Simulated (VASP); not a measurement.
Mg4Se:

```xyz
5
Lattice="4.7186 0.0000 0.0000 0.0000 4.7186 0.0000 0.0000 0.0000 4.7186" Properties=species:S:1:pos:R:3 pbc="T T T"
Mg    1.1797    1.1797    1.1797
Mg    3.5390    3.5390    1.1797
Mg    1.1797    3.5390    3.5390
Mg    3.5390    1.1797    3.5390
Se    0.0000    0.0000    0.0000
```

The cell was generated, and may not be a known phase.

- Program: VASP 6.6.1
- Task: relaxation of cell and atoms
- Functional: PBE
- Potentials or basis: VASP PAW PBE potentials, release 64 (Mg, Se)
- Cutoff: 600 eV
- k mesh: 4 × 4 × 4
- Occupations: gaussian, width 0.2 eV
- Spin: no spin polarisation

At the start: pressure 30.7 GPa; volume 21.01 Å³/atom.

Where does the relaxation end?

Over 8 steps the energy falls by 1179.0 meV/atom and the volume is 26.65 Å³/atom (+26.8 %); space group P-43m (No. 215, to 0.1 Å) before and after.

Step by step:
```
step  energy change (eV)  largest force (eV/Å)  pressure (GPa)  volume (Å³)
   1              0.0000                7.7496           30.66       105.06
   2             -4.8671                0.4502           -5.29       178.84
   3             -5.7007                0.5729           -1.82       146.36
   4             -5.6998                0.6232           -1.62       145.44
   5             -5.8072                0.5036           -0.91       140.04
   6             -5.8830                0.1691            0.85       130.77
   7             -5.8835                0.2002            0.70       131.44
   8             -5.8948                0.0067            0.10       133.27
```

Final structure:
```cif
data_structure
_symmetry_space_group_name_H-M 'P 1'
_symmetry_Int_Tables_number 1
_cell_length_a 5.1079
_cell_length_b 5.1079
_cell_length_c 5.1079
_cell_angle_alpha 90.000
_cell_angle_beta 90.000
_cell_angle_gamma 90.000
_cell_volume 133.27
loop_
_atom_site_label
_atom_site_type_symbol
_atom_site_fract_x
_atom_site_fract_y
_atom_site_fract_z
_atom_site_occupancy
Mg1 Mg 0.29023 0.29023 0.29023 1
Mg2 Mg 0.70977 0.70977 0.29023 1
Mg3 Mg 0.29023 0.70977 0.70977 1
Mg4 Mg 0.70977 0.29023 0.70977 1
Se1 Se 0.00000 0.00000 0.00000 1
```

Caveat: the volume moved by over 15 % at a fixed basis, so the end points are rough.

The PBE cell relaxation behind this (5 atoms in its input) took 3.5 min on one MPI rank of Intel Xeon 8481C. Command: `mpirun -np 1 vasp_std > vasp.out`. The host was shared, so the time is rough.
